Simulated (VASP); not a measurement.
# Ga (P-1) in VASP: electric field gradients with LDA

Aim: the electric field gradients of Ga with LDA.

Program: VASP 6.6.1. These are calculated values, not measurements. Logs are shortened: lines on timing, memory, paths and dates and some standing lists are left out, and cuts for length are marked.

### Step 1. The cell of the first run

The typed cell holds 2 atoms: a = 4.357 Å, b = 4.276 Å, c = 3.171 Å, α = 92.20°, β = 88.98°, γ = 140.75°.

### Step 2. Electric field gradients, LDA (equal xy, yz and zx shear strains of -3 %)

INCAR

```
PREC = Accurate
ENCUT = 520
EDIFF = 1E-8
ISMEAR = -1
SIGMA = 0.08
LREAL = False
LASPH = True
NELM = 80
ALGO = Normal
ISIF = 2
LWAVE = False
LCHARG = False
GGA = CA
LEFG = True
NBANDS = 20
```

KPOINTS

```
regular mesh
0
Gamma
  12 12 10
```

POSCAR

```
Ga
1.0
    1.5109750000     -4.0867500000      0.0392250000
    1.3890250000      4.0432500000     -0.0827250000
   -0.0475500000     -0.0475500000      3.1700000000
Ga
2
Direct
    0.8670000000      0.1330000000      0.2500000000
    0.1330000000      0.8670000000      0.7500000000
```

Potentials or basis: VASP PAW LDA potentials, release 64 (Ga_d).

On the command line:

```
$ cat potpaw_LDA.64/Ga_d/POTCAR > POTCAR
$ mpirun -np 1 vasp_std > vasp.out
```

OUTCAR:

```text
PREC = Accurate
   ENCUT = 520
   EDIFF = 1E-8
   ISMEAR = -1
   LREAL = False
   LASPH = True
   NELM = 80
   ISIF = 2
   GGA = CA

 ion  position               nearest neighbor table
   1  0.867  0.133  0.250-   2 2.64   2 2.72   2 2.79   2 2.89   2 2.90   2 2.91
   2  0.133  0.867  0.750-   1 2.64   1 2.72   1 2.79   1 2.89   1 2.90   1 2.91

  LATTYP: Found a triclinic cell.
 ALAT       =     2.9006524266
 B/A-ratio  =     2.0832626452
 C/A-ratio  =     1.0931034483
 COS(alpha) =     0.0014039745
 COS(beta)  =     0.0297616073
 COS(gamma) =     0.7400495405

  Lattice vectors:

 A1 = (   2.9000000000,  -0.0435000000,  -0.0435000000)
 A2 = (   4.4109750000,  -4.1302500000,  -0.0042750000)
 A3 = (   0.0475500000,   0.0475500000,  -3.1700000000)

Analysis of symmetry for initial positions (statically):
=====================================================================
 Subroutine PRICEL returns:
 Original cell was already a primitive cell.

 Routine SETGRP: Setting up the symmetry group for a
 triclinic supercell.

 Subroutine GETGRP returns: Found  2 space group operations
 (whereof  2 operations were pure point group operations)
 out of a pool of  2 trial point group operations.

The static configuration has the point symmetry S_2 .

Analysis of symmetry for dynamics (positions and initial velocities):
=====================================================================
 Subroutine PRICEL returns:
 Original cell was already a primitive cell.

 Routine SETGRP: Setting up the symmetry group for a
 triclinic supercell.

 Subroutine GETGRP returns: Found  2 space group operations
 (whereof  2 operations were pure point group operations)
 out of a pool of  2 trial point group operations.

The dynamic configuration has the point symmetry S_2 .

 Subroutine INISYM returns: Found  2 space group operations
 (whereof  2 operations are pure point group operations),
 and found     1 'primitive' translations

----------------------------------------------------------------------------------------

                                     Primitive cell

  volume of cell :      37.3441

  direct lattice vectors                    reciprocal lattice vectors
     1.510975000 -4.086750000  0.039225000     0.343111222 -0.117803868  0.003379610
     1.389025000  4.043250000 -0.082725000     0.346859165  0.128311031  0.007127553
    -0.047550000 -0.047550000  3.170000000     0.004806116  0.004806116  0.315601597

  length of vectors
     4.357305316  4.275991632  3.170713170     0.362787105  0.369899720  0.315674778

  position of ions in fractional coordinates (direct lattice)
     0.867000000  0.133000000  0.250000000
     0.133000000  0.867000000  0.750000000

  ion indices of the primitive-cell ions
   primitive index   ion index
                 1           1
                 2           2

----------------------------------------------------------------------------------------

 KPOINTS: regular mesh

Automatic generation of k-mesh.
 Grid dimensions read from file:
 generate k-points for:   12   12   10

 Generating k-lattice:

  Cartesian coordinates                     Fractional coordinates (reciprocal lattice)
     0.028592602 -0.009816989  0.000281634     0.083333333  0.000000000  0.000000000
     0.028904930  0.010692586  0.000593963     0.000000000  0.083333333  0.000000000
     0.000480612  0.000480612  0.031560160     0.000000000 -0.000000000  0.100000000

  Length of vectors
     0.030232259  0.030824977  0.031567478

  Shift w.r.t. Gamma in fractional coordinates (k-lattice)
     0.000000000  0.000000000  0.000000000

 Subroutine IBZKPT returns following result:
 ===========================================

 Found    724 irreducible k-points:

 Following reciprocal coordinates:
            Coordinates               Weight
  0.000000  0.000000  0.000000      1.000000
  0.083333  0.000000 -0.000000      2.000000
  0.166667  0.000000  0.000000      2.000000
  0.250000  0.000000 -0.000000      2.000000
  0.333333  0.000000 -0.000000      2.000000
  0.416667  0.000000 -0.000000      2.000000
[... 16 lines left out ...]
  0.250000  0.166667 -0.000000      2.000000
  0.333333  0.166667 -0.000000      2.000000
 [... further k-points ...]
   k-points           NKPTS =    724   k-points in BZ     NKDIM =    724   number of bands    NBANDS=     20
   number of dos      NEDOS =    301   number of ions     NIONS =      2
   total plane-waves  NPLWV =  24576
   dimension x,y,z NGX =    32 NGY =   32 NGZ =   24
   dimension x,y,z NGXF=    64 NGYF=   64 NGZF=   48
   ions per type =               2
   NGX,Y,Z   is equivalent  to a cutoff of  12.21, 12.44, 12.58 a.u.
   NGXF,Y,Z  is equivalent  to a cutoff of  24.42, 24.88, 25.17 a.u.
 SYSTEM =  unknown system
   PREC   = accura    normal or accurate (medium, high low for compatibility)
   ISTART =      0    job   : 0-new  1-cont  2-samecut
   ICHARG =      2    charge: 1-file 2-atom 10-const
   ISPIN  =      1    spin polarized calculation?
   LNONCOLLINEAR =      F non collinear calculations
   LSORBIT =      F    spin-orbit coupling
   LASPH  =      T    aspherical Exc in radial PAW
   ENCUT  =  520.0 eV  38.22 Ry    6.18 a.u.   8.10  7.95  5.90*2*pi/ulx,y,z
   NELM   =     80;   NELMIN=  2; NELMDL= -5     # of ELM steps
   EDIFF  = 0.1E-07   stopping-criterion for ELM
   LREAL  =      F    real-space projection
   EDIFFG = 0.1E-06   stopping-criterion for IOM
   NSW    =      0    number of steps for IOM
   IBRION =     -1    ionic relax: 0-MD 1-quasi-New 2-CG
   NFREE  =      0    steps in history (QN), initial steepest desc. (CG)
   ISIF   =      2    stress and relaxation
   ISYM   =      2    0-nonsym 1-usesym 2-fastsym
   POTIM  = 0.5000    time-step for ionic-motion
   TEBEG  =    0.0;   TEEND  =   0.0 temperature during run
   PSTRESS=    0.0 pullay stress
   NELECT =      26.0000    total number of electrons
   NUPDOWN=      -1.0000    fix difference up-down
   EMIN   =  10.00;   EMAX   =-10.00  energy-range for DOS
   EFERMI =   0.00;   METHOD = LEGACY
   ISMEAR =    -1;   SIGMA  =   0.08  broadening in eV -4-tet -1-fermi 0-gaus
   EFERMI_NEDOS =   21; number of points for ismear=-14 and -15
   IALGO  =     38    algorithm
   IMIX   =      4    mixing-type and parameters
     AMIX     =   0.40;   BMIX     =  1.00
     AMIX_MAG =   1.60;   BMIX_MAG =  1.00
  volume/ion in A,a.u.               =      18.67       126.01
  Fermi-wavevector in a.u.,A,eV,Ry     =   1.450971  2.741938 28.644575  2.105317
  Thomas-Fermi vector in A             =   2.568522
   LORBIT       =      0    0 simple, 1 ext, 2 COOP (PROOUT), +10 PAW based schemes
   GGA     = CA    functional components
   LHFCALC =     F    Hartree Fock is set to
   AEXX    =    0.0000 exact exchange contribution
   IVDW    =     0    specifies the selected vdW correction
   LEPSILON=     F    determine dielectric tensor
   LRPA    =     F    only Hartree local field effects (RPA)
 non-spin polarized calculation
  energy-cutoff  :      520.00
  volume of cell :       37.34
 maximum number of plane-waves:      1025
   NGX = 17   NGY = 15   NGZ = 11

 number of electron      26.0000003 magnetization

 Free energy of the ion-electron system (eV)
  ---------------------------------------------------
  ext. energy  EPLUGINS =         0.00000000
  ---------------------------------------------------
  free energy    TOTEN  =        -7.10733222 eV

  energy without entropy =       -7.08993570  energy(sigma->0) =       -7.09863396

 E-fermi :   5.3799     XC(G=0): -11.3344

 val. band max:        5.3757211815   @ k =   0.1667  -0.4167   0.4000
 cond. band min:       5.3857171329   @ k =   0.1667   0.3333   0.3000
 fundamental gap:      0.0099959514
 Fermi energy:         5.3798775952

 k-point     1 :       0.0000    0.0000    0.0000
  band No.  band energies     occupation
      1      -9.8772      2.00000
      2      -9.8577      2.00000
      3      -9.7838      2.00000
      4      -9.7692      2.00000
      5      -9.5809      2.00000
      6      -9.5638      2.00000
[... 12 lines left out ...]
     19      16.5128      0.00000
     20      17.2658      0.00000
[... 507 lines left out ...]
 k-point    24 :       0.3333    0.1667   -0.0000
  band No.  band energies     occupation
      1      -9.8188      2.00000
      2      -9.7859      2.00000
      3      -9.7605      2.00000
      4      -9.6690      2.00000
      5      -9.6457      2.00000
      6      -9.5994      2.00000
[... 12 lines left out ...]
     19      16.2332      0.00000
     20      17.6056      0.00000

 [... further k-points ...]

------------------------ aborting loop because EDIFF is reached ----------------------------------------

  FORCE on cell =-STRESS in cart. coord.  units (eV):
  Direction    XX          YY          ZZ          XY          YZ          ZX
  --------------------------------------------------------------------------------------
  -------------------------------------------------------------------------------------
  Total       -1.3130775     -0.7265512     -0.5163922      0.0081234      0.1815321     -0.0533895
  in kB      -56.3351300    -31.1713174    -22.1548397      0.3485212      7.7882948     -2.2905754
  external PRESSURE =     -36.5537624 kB  Pullay stress =       0.0000000 kB

 VOLUME and BASIS-vectors are now :
 -----------------------------------------------------------------------------
  energy-cutoff  :      520.00
  volume of cell :       37.34
      direct lattice vectors                 reciprocal lattice vectors
     1.510975000 -4.086750000  0.039225000     0.343111222 -0.117803868  0.003379610
     1.389025000  4.043250000 -0.082725000     0.346859165  0.128311031  0.007127553
    -0.047550000 -0.047550000  3.170000000     0.004806116  0.004806116  0.315601597

 POSITION                                       TOTAL-FORCE (eV/Angst)
 -----------------------------------------------------------------------------------
      1.48287     -3.01735      0.81551        -0.010046      0.181832      0.016303
      1.36958      2.92630      2.31099         0.010046     -0.181832     -0.016303
 -----------------------------------------------------------------------------------
    total drift:                                0.000000      0.000000     -0.000000

  FREE ENERGIE OF THE ION-ELECTRON SYSTEM (eV)
  ---------------------------------------------------
  free  energy   TOTEN  =        -7.1073322188 eV

  energy  without entropy=       -7.0899357034  energy(sigma->0) =       -7.09863396

 Electric field gradients (V/A^2)
---------------------------------------------------------------------
 ion       V_xx      V_yy      V_zz      V_xy      V_xz      V_yz
---------------------------------------------------------------------
   1      10.582   -27.011    16.429    -2.962    -2.629    -7.404
   2      10.582   -27.011    16.429    -2.962    -2.629    -7.404
---------------------------------------------------------------------

 Electric field gradients after diagonalization (V/A^2)
 (convention: |V_zz| > |V_xx| > |V_yy|)
----------------------------------------------------------------------
 ion       V_xx      V_yy      V_zz     asymmetry (V_yy - V_xx)/ V_zz
----------------------------------------------------------------------
   1      18.255    10.271   -28.526       0.280
   2      18.255    10.271   -28.526       0.280
----------------------------------------------------------------------

           NMR quadrupolar parameters

 Cq : quadrupolar parameter    Cq=e*Q*V_zz/h
 eta: asymmetry parameters     (V_yy - V_xx)/ V_zz
 Q  : nuclear electric quadrupole moment in mb (millibarn)
----------------------------------------------------------------------
 ion       Cq(MHz)       eta       Q (mb)
----------------------------------------------------------------------
   1      -0.069       0.280       1.000
   2      -0.069       0.280       1.000
----------------------------------------------------------------------
```

It took 5.1 min on 1 thread of Intel Xeon (Emerald Rapids), shared host; peak memory 0.49 GiB.

Results:

```
Free energy                             : -7.1073 eV
Pressure                                : -3.7 GPa
Largest force                           : 0.183 eV/Å
Band gap on the k mesh                  : zero (bands 13 and 14 overlap by 9.20 eV)
Largest electric field gradient by atom : Ga -28.5 V/Å²
```

Forces in eV/Å, atoms in the order of the input:
```
Ga  -0.010  0.182  0.016
Ga   0.010 -0.182 -0.016
```

Stress tensor (GPa, compression positive):
```
-5.63  0.03 -0.23
 0.03 -3.12  0.78
-0.23  0.78 -2.22
```

Levels at points of the mesh, in eV from the Fermi level:
```csv
k point,band 11,band 12,band 13,band 14,band 15,band 16
"(0.00, 0.00, 0.00)",-11.23,-2.24,-1.62,2.89,6.70,7.76
"(0.50, 0.00, 0.00)",-6.85,-5.39,-1.51,-0.14,5.99,6.62
"(0.00, 0.50, 0.00)",-6.59,-5.39,-1.94,-0.72,6.53,7.02
"(0.50, 0.50, 0.00)",-9.20,-8.57,5.07,5.78,5.78,7.12
"(0.00, 0.00, 0.50)",-7.42,-7.40,1.59,1.95,2.46,2.79
"(0.50, 0.00, 0.50)",-3.22,-3.21,-1.62,-1.55,1.67,2.60
"(0.00, 0.50, 0.50)",-3.09,-2.97,-1.60,-1.39,1.61,1.63
"(0.50, 0.50, 0.50)",-5.87,-5.36,-4.23,-4.13,9.43,9.48
```

Electric field gradients, principal values (V/Å²):
| atom | least | middle | greatest (by size) |
| --- | --- | --- | --- |
| 1 Ga | 10.271 | 18.255 | -28.526 |
| 2 Ga | 10.271 | 18.255 | -28.526 |

Caveat: the cell differs from its parent crystal (equal xy, yz and zx shear strains of -3 %); the cell stands under tension; without QUAD_EFG the Cq values of the log hold for a quadrupole moment of 1 mb, not for the nuclei.
